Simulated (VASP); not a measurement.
# C (C2/m) in VASP: further runs

The runs below take C through single point, with PBEsol+D3(BJ).

All numbers are computed with VASP 6.6.1; they aren't measurements. Logs are shortened: lines on timing, memory, paths and dates and some standing lists are left out, and cuts for length are marked.

### Step 1. The cell of the first run

Symmetry: C2/m, No. 12, monoclinic system. The conventional cell has a = 4.258 Å, b = 2.458 Å, c = 3.577 Å, α = 90.00°, β = 113.38°, γ = 90.00°. C (site symmetry m) has 3 C at 1.31 to 1.49 Å within 1.8 Å.

### Step 2. Single point, PBEsol+D3(BJ) (mode 4 frozen in at +0.095 Å and mode 6 at -0.060 Å (largest displacements))

File INCAR:

```
  PREC = Accurate
  ENCUT = 520
  EDIFF = 1E-6
  ISMEAR = 0
  SIGMA = 0.05
  LREAL = False
  LASPH = True
  NELM = 60
  ALGO = Normal
  ISIF = 2
  LWAVE = False
  LCHARG = False
  GGA = PS
  IVDW = 12
  NBANDS = 11
```

File KPOINTS:

```
regular mesh
0
Gamma
  15 15 15
```

File POSCAR:

```
C
1.0
    1.2290461105      0.7095901028      3.2829684898
   -1.2290461105      0.7095901028      3.2829684898
    0.0000000000     -1.4191802055      3.2829684898
C
2
Direct
    0.1621367151      0.1621367151      0.2044146441
    0.8378632849      0.8378632849      0.7955853559
```

Potentials or basis: VASP PAW PBE potentials, release 64 (C).

Launch:

```sh
cat potpaw_PBE.64/C/POTCAR > POTCAR
mpirun -np 1 vasp_std > vasp.out
```

OUTCAR:

```text
PREC = Accurate
   ENCUT = 520
   EDIFF = 1E-6
   ISMEAR = 0
   LREAL = False
   LASPH = True
   NELM = 60
   ISIF = 2
   GGA = PS
   IVDW = 12
 IVDW          = 12

 ion  position               nearest neighbor table
   1  0.162  0.162  0.204-   2 1.31   2 1.49   2 1.49
   2  0.838  0.838  0.796-   1 1.31   1 1.49   1 1.49

  LATTYP: Found a trigonal (rhomboedric) cell.
 ALAT       =     3.5765842029
 COS(alpha) =     0.7638274378

  Lattice vectors:

 A1 = (   1.2290461105,   0.7095901028,   3.2829684898)
 A2 = (  -1.2290461105,   0.7095901028,   3.2829684898)
 A3 = (   0.0000000000,  -1.4191802055,   3.2829684898)

Analysis of symmetry for initial positions (statically):
=====================================================================
 Subroutine PRICEL returns:
 Original cell was already a primitive cell.

 Routine SETGRP: Setting up the symmetry group for a
 trigonal (rhombohedral) supercell.

 Subroutine GETGRP returns: Found  4 space group operations
 (whereof  4 operations were pure point group operations)
 out of a pool of 12 trial point group operations.

The static configuration has the point symmetry C_2h.

Analysis of symmetry for dynamics (positions and initial velocities):
=====================================================================
 Subroutine PRICEL returns:
 Original cell was already a primitive cell.

 Routine SETGRP: Setting up the symmetry group for a
 trigonal (rhombohedral) supercell.

 Subroutine GETGRP returns: Found  4 space group operations
 (whereof  4 operations were pure point group operations)
 out of a pool of 12 trial point group operations.

The dynamic configuration has the point symmetry C_2h.

 Subroutine INISYM returns: Found  4 space group operations
 (whereof  4 operations are pure point group operations),
 and found     1 'primitive' translations

----------------------------------------------------------------------------------------

                                     Primitive cell

  volume of cell :      17.1788

  direct lattice vectors                    reciprocal lattice vectors
     1.229046110  0.709590103  3.282968490     0.406819562  0.234877383  0.101534125
    -1.229046110  0.709590103  3.282968490    -0.406819562  0.234877383  0.101534125
     0.000000000 -1.419180206  3.282968490     0.000000000 -0.469754767  0.101534125

  length of vectors
     3.576584203  3.576584203  3.576584203     0.480602455  0.480602455  0.480602455

  position of ions in fractional coordinates (direct lattice)
     0.162136715  0.162136715  0.204414644
     0.837863285  0.837863285  0.795585356

  ion indices of the primitive-cell ions
   primitive index   ion index
                 1           1
                 2           2

----------------------------------------------------------------------------------------

 KPOINTS: regular mesh

Automatic generation of k-mesh.
 Grid dimensions read from file:
 generate k-points for:   15   15   15

 Generating k-lattice:

  Cartesian coordinates                     Fractional coordinates (reciprocal lattice)
     0.027121304  0.015658492  0.006768942     0.066666667  0.000000000  0.000000000
    -0.027121304  0.015658492  0.006768942     0.000000000  0.066666667  0.000000000
     0.000000000 -0.031316984  0.006768942     0.000000000  0.000000000  0.066666667

  Length of vectors
     0.032040164  0.032040164  0.032040164

  Shift w.r.t. Gamma in fractional coordinates (k-lattice)
     0.000000000  0.000000000  0.000000000

 Subroutine IBZKPT returns following result:
 ===========================================

 Found    904 irreducible k-points:

 Following reciprocal coordinates:
            Coordinates               Weight
  0.000000  0.000000  0.000000      1.000000
  0.066667  0.000000  0.000000      4.000000
  0.000000  0.000000  0.066667      2.000000
  0.133333 -0.000000  0.000000      4.000000
  0.000000  0.000000  0.133333      2.000000
  0.200000  0.000000 -0.000000      4.000000
[... 16 lines left out ...]
  0.066667 -0.000000  0.200000      4.000000
  0.266667  0.066667 -0.000000      4.000000
 [... further k-points ...]
   k-points           NKPTS =    904   k-points in BZ     NKDIM =    904   number of bands    NBANDS=     11
   number of dos      NEDOS =    301   number of ions     NIONS =      2
   total plane-waves  NPLWV =  21952
   dimension x,y,z NGX =    28 NGY =   28 NGZ =   28
   dimension x,y,z NGXF=    56 NGYF=   56 NGZF=   56
   ions per type =               2
   NGX,Y,Z   is equivalent  to a cutoff of  13.01, 13.01, 13.01 a.u.
   NGXF,Y,Z  is equivalent  to a cutoff of  26.03, 26.03, 26.03 a.u.
 SYSTEM =  unknown system
   PREC   = accura    normal or accurate (medium, high low for compatibility)
   ISTART =      0    job   : 0-new  1-cont  2-samecut
   ICHARG =      2    charge: 1-file 2-atom 10-const
   ISPIN  =      1    spin polarized calculation?
   LNONCOLLINEAR =      F non collinear calculations
   LSORBIT =      F    spin-orbit coupling
   LASPH  =      T    aspherical Exc in radial PAW
   ENCUT  =  520.0 eV  38.22 Ry    6.18 a.u.   6.65  6.65  6.65*2*pi/ulx,y,z
   NELM   =     60;   NELMIN=  2; NELMDL= -5     # of ELM steps
   EDIFF  = 0.1E-05   stopping-criterion for ELM
   LREAL  =      F    real-space projection
   EDIFFG = 0.1E-04   stopping-criterion for IOM
   NSW    =      0    number of steps for IOM
   IBRION =     -1    ionic relax: 0-MD 1-quasi-New 2-CG
   NFREE  =      0    steps in history (QN), initial steepest desc. (CG)
   ISIF   =      2    stress and relaxation
   ISYM   =      2    0-nonsym 1-usesym 2-fastsym
   POTIM  = 0.5000    time-step for ionic-motion
   TEBEG  =    0.0;   TEEND  =   0.0 temperature during run
   PSTRESS=    0.0 pullay stress
   NELECT =       8.0000    total number of electrons
   NUPDOWN=      -1.0000    fix difference up-down
   EMIN   =  10.00;   EMAX   =-10.00  energy-range for DOS
   EFERMI =   0.00;   METHOD = LEGACY
   ISMEAR =     0;   SIGMA  =   0.05  broadening in eV -4-tet -1-fermi 0-gaus
   EFERMI_NEDOS =   21; number of points for ismear=-14 and -15
   IALGO  =     38    algorithm
   IMIX   =      4    mixing-type and parameters
     AMIX     =   0.40;   BMIX     =  1.00
     AMIX_MAG =   1.60;   BMIX_MAG =  1.00
  volume/ion in A,a.u.               =       8.59        57.96
  Fermi-wavevector in a.u.,A,eV,Ry     =   1.268938  2.397944 21.908137  1.610203
  Thomas-Fermi vector in A             =   2.402006
   LORBIT       =      0    0 simple, 1 ext, 2 COOP (PROOUT), +10 PAW based schemes
   GGA     = PS    functional components
   LHFCALC =     F    Hartree Fock is set to
   AEXX    =    0.0000 exact exchange contribution
   IVDW    =    12    specifies the selected vdW correction
   LEPSILON=     F    determine dielectric tensor
   LRPA    =     F    only Hartree local field effects (RPA)
 non-spin polarized calculation
 Gauss-broadening in eV      SIGMA  =   0.05
  energy-cutoff  :      520.00
  volume of cell :       17.18
 maximum number of plane-waves:       476
   NGX = 13   NGY = 13   NGZ = 13

 number of electron       8.0000000 magnetization

 Free energy of the ion-electron system (eV)
  ---------------------------------------------------
  ext. energy  EPLUGINS =         0.00000000
  ---------------------------------------------------
  free energy    TOTEN  =       -18.57680161 eV

  energy without entropy =      -18.57668822  energy(sigma->0) =      -18.57674491

 E-fermi :   4.4625     XC(G=0): -10.7568

 val. band max:        4.4225205643   @ k =  -0.4000   0.4000   0.0000
 cond. band min:       4.4692282620   @ k =  -0.4000  -0.4667   0.0667
 fundamental gap:      0.0467076977
 Fermi energy:         4.4624858336

 k-point     1 :       0.0000    0.0000    0.0000
  band No.  band energies     occupation
      1     -14.8128      2.00000
      2      -1.5620      2.00000
      3       0.5539      2.00000
      4       3.9953      2.00000
      5       8.2660      0.00000
      6      11.0100      0.00000
      7      15.1660      0.00000
      8      17.0608      0.00000
      9      18.0773      0.00000
     10      27.4078      0.00000
     11      29.9278      0.00000

 k-point     2 :       0.0667    0.0000    0.0000
  band No.  band energies     occupation
      1     -14.7040      2.00000
      2      -1.4636      2.00000
      3       0.3325      2.00000
      4       3.5085      2.00000
      5       8.3937      0.00000
      6      11.1989      0.00000
      7      15.6125      0.00000
      8      16.7312      0.00000
      9      18.1886      0.00000
     10      27.6321      0.00000
     11      28.9091      0.00000

 k-point     3 :       0.0000    0.0000    0.0667
  band No.  band energies     occupation
      1     -14.7062      2.00000
      2      -1.4624      2.00000
      3       0.2388      2.00000
      4       3.6067      2.00000
      5       8.3851      0.00000
      6      11.6164      0.00000
      7      15.0112      0.00000
      8      16.6597      0.00000
      9      18.3237      0.00000
     10      27.7143      0.00000
     11      29.8181      0.00000

 k-point     4 :       0.1333   -0.0000    0.0000
  band No.  band energies     occupation
      1     -14.3782      2.00000
      2      -1.1771      2.00000
      3      -0.2973      2.00000
      4       2.3413      2.00000
      5       8.7714      0.00000
      6      11.5849      0.00000
      7      15.7713      0.00000
      8      16.8370      0.00000
      9      18.5929      0.00000
     10      26.4504      0.00000
     11      28.7810      0.00000

 k-point     5 :       0.0000    0.0000    0.1333
  band No.  band energies     occupation
      1     -14.3873      2.00000
      2      -1.2274      2.00000
      3      -0.5704      2.00000
      4       2.7306      2.00000
      5       8.7213      0.00000
      6      13.1333      0.00000
      7      14.6084      0.00000
      8      15.6268      0.00000
      9      18.9884      0.00000
     10      27.4838      0.00000
     11      28.9030      0.00000
[... 211 lines left out ...]
 k-point    21 :       0.2000    0.0667   -0.0000
  band No.  band energies     occupation
      1     -14.0469      2.00000
      2      -1.2231      2.00000
      3      -0.8462      2.00000
      4       1.6094      2.00000
      5       9.3619      0.00000
      6      12.6133      0.00000
      7      14.7583      0.00000
      8      16.4615      0.00000
      9      19.5822      0.00000
     10      25.3699      0.00000
     11      28.0016      0.00000

 k-point    22 :      -0.2000   -0.0000   -0.0667
  band No.  band energies     occupation
      1     -14.0356      2.00000
      2      -1.0158      2.00000
      3      -0.7463      2.00000
      4       1.2873      2.00000
      5       9.2926      0.00000
      6      11.5976      0.00000
      7      15.1983      0.00000
      8      18.3427      0.00000
      9      18.7517      0.00000
     10      24.6616      0.00000
     11      28.0268      0.00000

 k-point    23 :       0.0667   -0.0000    0.2000
  band No.  band energies     occupation
      1     -14.0533      2.00000
      2      -1.5140      2.00000
      3      -0.7812      2.00000
      4       1.9250      2.00000
      5       9.2084      0.00000
      6      13.8142      0.00000
      7      14.6551      0.00000
      8      15.1749      0.00000
      9      19.5871      0.00000
     10      25.5308      0.00000
     11      28.5214      0.00000

 k-point    24 :       0.2667    0.0667   -0.0000
  band No.  band energies     occupation
      1     -13.4023      2.00000
      2      -2.2789      2.00000
      3      -0.3784      2.00000
      4       0.3405      2.00000
      5       9.9656      0.00000
      6      12.7315      0.00000
      7      13.6396      0.00000
      8      17.9602      0.00000
      9      20.7113      0.00000
     10      23.3571      0.00000
     11      27.2009      0.00000

 [... further k-points ...]

------------------------ aborting loop because EDIFF is reached ----------------------------------------

 Edisp (eV)   -0.22557

 E8    (eV) :    -0.1097

  FORCE on cell =-STRESS in cart. coord.  units (eV):
  Direction    XX          YY          ZZ          XY          YZ          ZX
  --------------------------------------------------------------------------------------
  -------------------------------------------------------------------------------------
  Total      -0.38478     2.75495    -0.54799     0.00000     1.34099     0.00000
  in kB     -35.88649   256.93942   -51.10843     0.00000   125.06683     0.00000
  external pressure =       56.65 kB  Pullay stress =        0.00 kB

 VOLUME and BASIS-vectors are now :
 -----------------------------------------------------------------------------
  energy-cutoff  :      520.00
  volume of cell :       17.18
      direct lattice vectors                 reciprocal lattice vectors
     1.229046110  0.709590103  3.282968490     0.406819562  0.234877383  0.101534125
    -1.229046110  0.709590103  3.282968490    -0.406819562  0.234877383  0.101534125
     0.000000000 -1.419180206  3.282968490     0.000000000 -0.469754767  0.101534125

 POSITION                                       TOTAL-FORCE (eV/Angst)
 -----------------------------------------------------------------------------------
      0.00000     -0.06000      1.73567         0.000000      7.076415     -2.829863
      0.00000      0.06000      8.11324         0.000000     -7.076415      2.829863
 -----------------------------------------------------------------------------------
    total drift:                                0.000000      0.000000     -0.000000

  FREE ENERGIE OF THE ION-ELECTRON SYSTEM (eV)
  ---------------------------------------------------
  free  energy   TOTEN  =       -18.8023713086 eV

  energy  without entropy=      -18.8022579165  energy(sigma->0) =      -18.80231461
```

It took 2.3 min on 1 thread of Intel Xeon 6975P-C (Granite Rapids), shared host; peak memory 0.27 GiB.

Results:

```
Free energy                : -18.8024 eV
Pressure                   : 5.7 GPa
Largest force              : 7.621 eV/Å
Band gap on the k mesh     : zero (band 4 reaches 4.48 eV, above the bottom of band 5 at 4.35 eV)
Dispersion energy per atom : -0.113 eV
```

Forces on the atoms (eV/Å):
```
C    0.000  7.076 -2.830
C    0.000 -7.076  2.830
```

Levels at points of the mesh, in eV from the Fermi level:
| k point | band 2 | band 3 | band 4 | band 5 | band 6 | band 7 |
| --- | --- | --- | --- | --- | --- | --- |
| (0.00, 0.00, 0.00) | -6.02 | -3.91 | -0.47 | 3.80 | 6.55 | 10.70 |

Caveat: the cell differs from its parent crystal (mode 4 frozen in at +0.095 Å and mode 6 at -0.060 Å (largest displacements)); the PAW data sets were made with another functional, which shifts forces and pressure a little; pairwise dispersion overbinds metals, which lowers pressure and volume.

### Step 3. Single point, PBEsol+D3(BJ) (mode 4 frozen in at +0.063 Å and mode 6 at -0.060 Å (largest displacements))

File INCAR:

```
SYSTEM = C
  PREC = Accurate
  ENCUT = 520
  EDIFF = 1E-6
  ISMEAR = 0
  SIGMA = 0.05
  LREAL = .False.
  LASPH = .True.
  NELM = 80
  ALGO = Normal
  ISIF = 2
  LWAVE = .False.
  LCHARG = .False.
  GGA = PS
  IVDW = 12
  NBANDS = 11
```

File KPOINTS:

```
regular mesh
0
Gamma
  15 15 15
  0 0 0
```

File POSCAR:

```
C
1.0
    1.2290461105      0.7095901028      3.2829684898
   -1.2290461105      0.7095901028      3.2829684898
    0.0000000000     -1.4191802055      3.2829684898
C
2
Direct
    0.1589180833      0.1589180833      0.2011960123
    0.8410819167      0.8410819167      0.7988039877
```

Potentials or basis: VASP PAW PBE potentials, release 64 (C).

Launch:

```sh
cat potpaw_PBE.64/C/POTCAR > POTCAR
mpirun -np 1 vasp_std > vasp.out
```

Run time: 2.3 min. Hardware: 1 thread of Intel Xeon 6975P-C (Granite Rapids), shared host; peak memory 0.27 GiB.

It converged, with:

| Quantity | Value |
| --- | --- |
| Free energy | -18.9513 eV |
| Pressure | 7.2 GPa |
| Largest force | 7.623 eV/Å |
| Dispersion energy per atom | -0.113 eV |

Forces in eV/Å, atoms in the order of the input:
```
C    0.000  7.390 -1.870
C    0.000 -7.390  1.870
```

Stress tensor (GPa, compression positive):
```
-4.17  0.00  0.00
 0.00 28.00  8.65
 0.00  8.65 -2.12
```

Levels at points of the mesh, in eV from the Fermi level:
| k point | band 1 | band 2 | band 3 | band 4 | band 5 | band 6 | band 7 | band 8 | band 9 |
| --- | --- | --- | --- | --- | --- | --- | --- | --- | --- |
| (0.00, 0.00, 0.00) | -19.38 | -6.17 | -4.16 | -0.66 | 4.17 | 6.45 | 10.70 | 12.21 | 13.61 |

Caveat: the cell differs from its parent crystal (mode 4 frozen in at +0.063 Å and mode 6 at -0.060 Å (largest displacements)); the PAW data sets were made with another functional, which shifts forces and pressure a little; pairwise dispersion overbinds metals, which lowers pressure and volume.
